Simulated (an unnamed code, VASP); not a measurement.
## Al8O in VASP and in the unnamed code

```xyz
9
Lattice="1.3950 -2.4161 -4.6471 1.3950 -2.4161 4.6471 -5.5798 0.0000 0.0000" Properties=species:S:1:pos:R:3 pbc="T T T"
Al    1.3916   -4.0915   -1.0701
Al   -0.0576   -1.5814   -1.0701
Al   -1.3984   -4.0289   -1.1578
Al   -2.7363   -1.5798   -1.1707
Al   -1.4485   -0.8363    1.1706
Al    0.0034   -3.2196    1.1578
Al   -4.1272   -0.8348    1.0701
Al   -2.7865   -3.1569    1.0701
O     1.3947   -2.4163   -2.3235
```

Alike in both runs: functional PBEsol; dispersion D3(BJ); k mesh 8 × 8 × 8; occupations gaussian, width 0.15 eV; no spin polarisation.

The unnamed code relaxed the structure, and its values are those at the end. VASP's run is a single point on that final structure, the one shown.

|  | VASP | unnamed code |
| --- | --- | --- |
| version | VASP 6.6.1 | unnamed code |
| potentials or method | VASP PAW PBE potentials, release 64 (Al, O) | scalar-relativistic, plane waves, PAW |
| plane-wave cutoff (eV) | 520 | 420 |
| valence electrons in the cell | 30 | 30 |

|  | VASP | unnamed code | unnamed code less VASP |
| --- | --- | --- | --- |
| gap on the k mesh at the Fermi level (eV) | none | none | - |
| pressure (GPa) | 4.4 | 4.3 | -0.10 |
| rms of the force components (eV/Å) | 0.010 | 0.008 | -0.0023 |

VASP's potentials were made for PBE, not for PBEsol, and the unnamed code warns of the same on its side. A gap of «none» marks a metal or a gap that the smearing closes. The unnamed code's warnings: stress scf threshold loose.

How long it took:

|  | VASP | unnamed code |
| --- | --- | --- |
| wall time | not given | 25 s |
| run on | 1 core | 4 threads |
| processor | virtual AMD Turin | Intel Xeon Platinum 8488C (Sapphire Rapids) |
| launch command | `mpirun -np 1 vasp_std > vasp.out` | `dft run input.yaml --threads 4 --pin off --max-ram 8192MiB --backend cpu --events-out ev --progress --plain --runs-dir out` |

Each time is that of a single run on a shared host, so it is rough. The unnamed code's time covers its whole relaxation, of 4 steps. The unnamed code was a development build.
